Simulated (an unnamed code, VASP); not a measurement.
**Two plane-wave programs on AgPdO2**

```xyz
4
Lattice="3.0045 0.0000 0.0000 0.0000 3.3472 0.0000 0.0000 0.0000 5.4231" Properties=species:S:1:pos:R:3 pbc="T T T"
Ag    1.5023    1.6736    2.7116
Pd   -0.1502    0.0000    0.1334
O     1.6525    0.0000    1.2009
O     1.5023    0.0000    4.0888
```

Change from the starting cell: shortest bond scaled by 0.8, PAW files.

Alike in both runs: task single point; functional LDA; k mesh 8 × 7 × 5; occupations fermi-dirac, width 0.05 eV; no spin polarisation.

|  | VASP | unnamed code |
| --- | --- | --- |
| version | VASP 6.6.1 | unnamed code |
| potentials or method | VASP PAW LDA potentials, release 64 (Ag, Pd, O) | PAW with the unnamed code's default frozen-core files, scalar-relativistic |
| plane-wave cutoff (eV) | 520 | 420 |
| valence electrons in the cell | 33 | 49 |

The unnamed code gave:

```
pressure (GPa)                                                : 11.3
traceless stress, the component that is largest in VASP (GPa) : -24.36
rms of the force components (eV/Å)                            : 5.604
```

Problem. Estimate VASP's values.

Solution. Pressure (GPa): 10.9; traceless stress, the component that is largest in VASP (GPa): -23.82; rms of the force components (eV/Å): 5.561.

LDA's correlation is that of Perdew and Zunger in VASP and of Perdew and Wang (1992) in the unnamed code. Atom by atom the forces differ by 0.051 eV/Å (rms over components). VASP's potentials hold 33 valence electrons a cell and the unnamed code's 49, so a difference there can come from the potentials and not from the codes.

Run times:

|  | VASP | unnamed code |
| --- | --- | --- |
| wall time | not given | 4 s |
| run on | 1 core | 1 thread |
| processor | Intel Xeon Platinum 8259CL (Skylake/Cascade Lake) | AMD EPYC 9R45 (Zen 5) |
| launch command | `mpirun -np 1 vasp_std > vasp.out` | `dft run input.yaml --threads 1 --pin off --max-ram 3072MiB --backend cpu --events-out ev --progress --plain --runs-dir out` |

Each run was timed once on a host shared with other jobs, which can slow it. A time includes anything else that the run computed. The unnamed code was a development build. These times show the scale of the cost.
